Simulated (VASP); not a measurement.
# CoSi2 in VASP: notebook

CoSi2 is run at these levels: PBEsol; tasks: single point.

Everything below comes from runs of VASP 6.6.1. Logs are shortened: lines on timing, memory, paths and dates and some standing lists are left out, and cuts for length are marked.

## 1. The cell of the first run

Symmetry: I4/mmm, No. 139, tetragonal system. The conventional cell has a = 3.771 Å, b = 3.771 Å, c = 5.233 Å, α = 90.00°, β = 90.00°, γ = 90.00°. Within 3.0 Å of Co (site symmetry 4/mmm) lie 8 Si at 2.29 Å. Within 3.0 Å of Si (site symmetry -4m2) lie 4 Co at 2.29 Å and 6 Si at 2.62 to 2.67 Å.

## 2. Single point, PBEsol (uniaxial strain along c: -1.5 %)

Contents of INCAR:

```
SYSTEM = CoSi2
  ALGO = Normal
  EDIFF = 1E-6
  ENCUT = 520
  GGA = PS
  ISIF = 2
  ISMEAR = 0
  LASPH = .True.
  LCHARG = .False.
  LREAL = .False.
  LWAVE = .False.
  NBANDS = 26
  NELM = 60
  PREC = Accurate
  SIGMA = 0.1
```

Contents of KPOINTS:

```
k-points
0
Gamma
  10 10 8
  0 0 0
```

Contents of POSCAR:

```
CoSi2
1.0
    2.6662149185      2.6662149185      0.0000000000
   -2.6662149185      2.6662149185      0.0000000000
    0.0000000000      0.0000000000      5.2328203133
Co Si
2 4
Direct
    0.0000000000      0.0000000000      0.0000000000
    0.5000000000      0.5000000000      0.5000000000
    0.0000000000      0.5000000000      0.7500000000
    0.5000000000      0.0000000000      0.7500000000
    0.5000000000      0.0000000000      0.2500000000
    0.0000000000      0.5000000000      0.2500000000
```

Potentials or basis: VASP PAW PBE potentials, release 64 (Co, Si).

On the command line:

```sh
$ cat potpaw_PBE.64/Co/POTCAR potpaw_PBE.64/Si/POTCAR > POTCAR
$ mpirun -np 1 vasp_std > vasp.out
```

OUTCAR:

```text
SYSTEM = CoSi2
   EDIFF = 1E-6
   ENCUT = 520
   GGA = PS
   ISIF = 2
   ISMEAR = 0
   LASPH = .True.
   LREAL = .False.
   NELM = 60
   PREC = Accurate

 ion  position               nearest neighbor table
   1  0.000  0.000  0.000-   3 2.29   4 2.29   5 2.29   6 2.29   3 2.29   6 2.29   4 2.29   5 2.29

   2  0.500  0.500  0.500-   3 2.29   4 2.29   5 2.29   6 2.29   4 2.29   5 2.29   3 2.29   6 2.29

   3  0.000  0.500  0.750-   1 2.29   2 2.29   1 2.29   2 2.29   6 2.62   6 2.62   4 2.67   4 2.67
                             4 2.67   4 2.67
   4  0.500  0.000  0.750-   1 2.29   2 2.29   2 2.29   1 2.29   5 2.62   5 2.62   3 2.67   3 2.67
                             3 2.67   3 2.67
   5  0.500  0.000  0.250-   1 2.29   2 2.29   2 2.29   1 2.29   4 2.62   4 2.62   6 2.67   6 2.67
                             6 2.67   6 2.67
   6  0.000  0.500  0.250-   1 2.29   2 2.29   1 2.29   2 2.29   3 2.62   3 2.62   5 2.67   5 2.67
                             5 2.67   5 2.67

  LATTYP: Found a simple tetragonal cell.
 ALAT       =     3.7705972979
 C/A-ratio  =     1.3877961235

  Lattice vectors:

 A1 = (   2.6662149185,   2.6662149185,   0.0000000000)
 A2 = (  -2.6662149185,   2.6662149185,   0.0000000000)
 A3 = (   0.0000000000,   0.0000000000,   5.2328203133)

Analysis of symmetry for initial positions (statically):
=====================================================================
 Subroutine PRICEL returns following result:

  LATTYP: Found a body centered tetragonal cell.
 ALAT       =     3.7705972979
 C/A-ratio  =     1.3877961235

  Lattice vectors:

 A1 = (   0.0000000000,  -2.6662149185,  -2.6164101566)
 A2 = (   0.0000000000,   2.6662149185,  -2.6164101567)
 A3 = (   2.6662149185,   0.0000000000,   2.6164101566)

   2 primitive cells build up your supercell.

 Routine SETGRP: Setting up the symmetry group for a
 simple tetragonal supercell.

 Subroutine GETGRP returns: Found 16 space group operations
 (whereof 16 operations were pure point group operations)
 out of a pool of 16 trial point group operations.

The static configuration has the point symmetry D_4h.

Analysis of symmetry for dynamics (positions and initial velocities):
=====================================================================
 Subroutine PRICEL returns following result:

  LATTYP: Found a body centered tetragonal cell.
 ALAT       =     3.7705972979
 C/A-ratio  =     1.3877961235

  Lattice vectors:

 A1 = (   0.0000000000,  -2.6662149185,  -2.6164101566)
 A2 = (   0.0000000000,   2.6662149185,  -2.6164101567)
 A3 = (   2.6662149185,   0.0000000000,   2.6164101566)

   2 primitive cells build up your supercell.

 Routine SETGRP: Setting up the symmetry group for a
 simple tetragonal supercell.

 Subroutine GETGRP returns: Found 16 space group operations
 (whereof 16 operations were pure point group operations)
 out of a pool of 16 trial point group operations.

The dynamic configuration has the point symmetry D_4h.

 Subroutine INISYM returns: Found 16 space group operations
 (whereof 16 operations are pure point group operations),
 and found     2 'primitive' translations

----------------------------------------------------------------------------------------

                                     Primitive cell

  volume of cell :      37.1986

  direct lattice vectors                    reciprocal lattice vectors
     0.000000000 -2.666214919 -2.616410157     0.187531769 -0.187531769 -0.191101536
     0.000000000  2.666214919 -2.616410157     0.187531769  0.187531769 -0.191101536
     2.666214919  0.000000000  2.616410157     0.375063538  0.000000000  0.000000000

  length of vectors
     3.735546024  3.735546024  3.735546024     0.326888553  0.326888553  0.375063538

  position of ions in fractional coordinates (direct lattice)
     0.000000000  0.000000000  0.000000000
     0.750000000  0.250000000  0.500000000
     0.250000000  0.750000000  0.500000000

  ion indices of the primitive-cell ions
   primitive index   ion index
                 1           1
                 2           3
                 3           4

----------------------------------------------------------------------------------------

 KPOINTS: k-points

Automatic generation of k-mesh.
 Grid dimensions read from file:
 generate k-points for:   10   10    8

 Generating k-lattice:

  Cartesian coordinates                     Fractional coordinates (reciprocal lattice)
     0.018753177  0.018753177  0.000000000     0.100000000  0.000000000  0.000000000
    -0.018753177  0.018753177  0.000000000     0.000000000  0.100000000  0.000000000
     0.000000000  0.000000000  0.023887692     0.000000000  0.000000000  0.125000000

  Length of vectors
     0.026520997  0.026520997  0.023887692

  Shift w.r.t. Gamma in fractional coordinates (k-lattice)
     0.000000000  0.000000000  0.000000000

 Subroutine IBZKPT returns following result:
 ===========================================

 Found    105 irreducible k-points:

 Following reciprocal coordinates:
            Coordinates               Weight
  0.000000  0.000000  0.000000      1.000000
  0.100000  0.000000  0.000000      4.000000
  0.200000  0.000000  0.000000      4.000000
  0.300000  0.000000  0.000000      4.000000
  0.400000  0.000000  0.000000      4.000000
  0.500000  0.000000  0.000000      2.000000
[... 16 lines left out ...]
  0.100000  0.000000  0.125000      8.000000
  0.200000  0.000000  0.125000      8.000000
 [... further k-points ...]
   k-points           NKPTS =    105   k-points in BZ     NKDIM =    105   number of bands    NBANDS=     26
   number of dos      NEDOS =    301   number of ions     NIONS =      6
   total plane-waves  NPLWV =  31360
   dimension x,y,z NGX =    28 NGY =   28 NGZ =   40
   dimension x,y,z NGXF=    56 NGYF=   56 NGZF=   80
   ions per type =               2   4
   NGX,Y,Z   is equivalent  to a cutoff of  12.35, 12.35, 12.71 a.u.
   NGXF,Y,Z  is equivalent  to a cutoff of  24.69, 24.69, 25.42 a.u.
 SYSTEM =  CoSi2
   PREC   = accura    normal or accurate (medium, high low for compatibility)
   ISTART =      0    job   : 0-new  1-cont  2-samecut
   ICHARG =      2    charge: 1-file 2-atom 10-const
   ISPIN  =      1    spin polarized calculation?
   LNONCOLLINEAR =      F non collinear calculations
   LSORBIT =      F    spin-orbit coupling
   LASPH  =      T    aspherical Exc in radial PAW
   ENCUT  =  520.0 eV  38.22 Ry    6.18 a.u.   7.01  7.01  9.73*2*pi/ulx,y,z
   NELM   =     60;   NELMIN=  2; NELMDL= -5     # of ELM steps
   EDIFF  = 0.1E-05   stopping-criterion for ELM
   LREAL  =      F    real-space projection
   EDIFFG = 0.1E-04   stopping-criterion for IOM
   NSW    =      0    number of steps for IOM
   IBRION =     -1    ionic relax: 0-MD 1-quasi-New 2-CG
   NFREE  =      0    steps in history (QN), initial steepest desc. (CG)
   ISIF   =      2    stress and relaxation
   ISYM   =      2    0-nonsym 1-usesym 2-fastsym
   POTIM  = 0.5000    time-step for ionic-motion
   TEBEG  =    0.0;   TEEND  =   0.0 temperature during run
   PSTRESS=    0.0 pullay stress
   NELECT =      34.0000    total number of electrons
   NUPDOWN=      -1.0000    fix difference up-down
   EMIN   =  10.00;   EMAX   =-10.00  energy-range for DOS
   EFERMI =   0.00;   METHOD = LEGACY
   ISMEAR =     0;   SIGMA  =   0.10  broadening in eV -4-tet -1-fermi 0-gaus
   EFERMI_NEDOS =   21; number of points for ismear=-14 and -15
   IALGO  =     38    algorithm
   IMIX   =      4    mixing-type and parameters
     AMIX     =   0.40;   BMIX     =  1.00
     AMIX_MAG =   1.60;   BMIX_MAG =  1.00
  volume/ion in A,a.u.               =      12.40        83.68
  Fermi-wavevector in a.u.,A,eV,Ry     =   1.261002  2.382948 21.634977  1.590126
  Thomas-Fermi vector in A             =   2.394483
   LORBIT       =      0    0 simple, 1 ext, 2 COOP (PROOUT), +10 PAW based schemes
   GGA     = PS    functional components
   LHFCALC =     F    Hartree Fock is set to
   AEXX    =    0.0000 exact exchange contribution
   IVDW    =     0    specifies the selected vdW correction
   LEPSILON=     F    determine dielectric tensor
   LRPA    =     F    only Hartree local field effects (RPA)
 non-spin polarized calculation
 Gauss-broadening in eV      SIGMA  =   0.10
  energy-cutoff  :      520.00
  volume of cell :       74.40
 maximum number of plane-waves:      2024
   NGX = 15   NGY = 15   NGZ = 19

 number of electron      34.0000004 magnetization

 Free energy of the ion-electron system (eV)
  ---------------------------------------------------
  ext. energy  EPLUGINS =         0.00000000
  ---------------------------------------------------
  free energy    TOTEN  =       -41.96149249 eV

  energy without entropy =      -41.95166779  energy(sigma->0) =      -41.95658014

 E-fermi :  10.4188     XC(G=0): -12.0030

 val. band max:       10.4174000457   @ k =   0.1000   0.1000   0.3750
 cond. band min:      10.4228938486   @ k =   0.4000   0.0000   0.3750
 fundamental gap:      0.0054938029
 Fermi energy:        10.4188252972

 k-point     1 :       0.0000    0.0000    0.0000
  band No.  band energies     occupation
      1      -2.9370      2.00000
      2       1.4821      2.00000
      3       3.0332      2.00000
      4       3.7618      2.00000
      5       6.1451      2.00000
      6       6.2410      2.00000
[... 18 lines left out ...]
     25      16.0063      0.00000
     26      16.0063      0.00000

 k-point     2 :       0.1000    0.0000    0.0000
  band No.  band energies     occupation
      1      -2.8346      2.00000
      2       1.5588      2.00000
      3       3.1276      2.00000
      4       3.4855      2.00000
      5       6.0294      2.00000
      6       6.1473      2.00000
[... 18 lines left out ...]
     25      15.5424      0.00000
[... 608 lines left out ...]
     25      15.7132      0.00000
     26      15.9209      0.00000

 k-point    24 :       0.2000    0.0000    0.1250
  band No.  band energies     occupation
      1      -2.4466      2.00000
      2       1.2118      2.00000
      3       2.7581      2.00000
      4       4.0769      2.00000
      5       5.2119      2.00000
      6       6.2748      2.00000
[... 18 lines left out ...]
     25      15.9606      0.00000
     26      16.5057      0.00000

 [... further k-points ...]

------------------------ aborting loop because EDIFF is reached ----------------------------------------

  FORCE on cell =-STRESS in cart. coord.  units (eV):
  Direction    XX          YY          ZZ          XY          YZ          ZX
  --------------------------------------------------------------------------------------
  -------------------------------------------------------------------------------------
  Total        0.3981085      0.3981085      1.5183293      0.0000000      0.0000000      0.0000000
  in kB        8.5734549      8.5734549     32.6979420      0.0000000      0.0000000      0.0000000
  external PRESSURE =      16.6149506 kB  Pullay stress =       0.0000000 kB

 VOLUME and BASIS-vectors are now :
 -----------------------------------------------------------------------------
  energy-cutoff  :      520.00
  volume of cell :       74.40
      direct lattice vectors                 reciprocal lattice vectors
     2.666214919  2.666214919  0.000000000     0.187531769  0.187531769  0.000000000
    -2.666214919  2.666214919  0.000000000    -0.187531769  0.187531769  0.000000000
     0.000000000  0.000000000  5.232820313     0.000000000  0.000000000  0.191101536

 POSITION                                       TOTAL-FORCE (eV/Angst)
 -----------------------------------------------------------------------------------
      0.00000      0.00000      0.00000        -0.000000      0.000000     -0.000000
      0.00000      2.66621      2.61641        -0.000000     -0.000000      0.000000
     -1.33311      1.33311      3.92462         0.000000     -0.000000      0.000000
      1.33311      1.33311      3.92462         0.000000     -0.000000     -0.000000
      1.33311      1.33311      1.30821         0.000000     -0.000000      0.000000
     -1.33311      1.33311      1.30821         0.000000     -0.000000     -0.000000
 -----------------------------------------------------------------------------------
    total drift:                               -0.000000      0.000000      0.000000

  FREE ENERGIE OF THE ION-ELECTRON SYSTEM (eV)
  ---------------------------------------------------
  free  energy   TOTEN  =       -41.9614924919 eV

  energy  without entropy=      -41.9516677858  energy(sigma->0) =      -41.95658014
```

Wall time 4.9 min (1 thread of Intel Xeon 8259CL, shared host); peak memory 0.29 GiB.

What came out:

```yaml
Free_energy: -41.9615 eV
Pressure: 1.7 GPa
Band_gap_on_the_k_mesh: zero (bands 17 and 18 overlap by 3.12 eV)
```

Levels at points of the mesh, in eV from the Fermi level:
```
           k point  band 15  band 16  band 17  band 18  band 19  band 20
(0.00, 0.00, 0.00)    -1.40     1.13     1.63     2.85     3.38     3.38
(0.50, 0.00, 0.00)    -1.06    -1.06     0.26     0.26     2.47     2.47
(0.50, 0.50, 0.00)    -2.00    -2.00    -1.37    -1.37     1.78     1.78
(0.00, 0.00, 0.50)    -0.34    -0.34    -0.07    -0.07     1.52     1.52
(0.50, 0.00, 0.50)    -0.53    -0.53    -0.40    -0.40     2.78     2.78
(0.50, 0.50, 0.50)    -1.54    -1.54    -0.66    -0.66     3.90     3.90
```

Caveat: the cell differs from its parent crystal (uniaxial strain along c: -1.5 %); the PAW data sets were made with another functional, which shifts forces and pressure a little; the run has no spin polarisation.

(Continued in part 2 of 2.)

The gap in the log of VASP goes by the Fermi energy; the results here count the filled bands.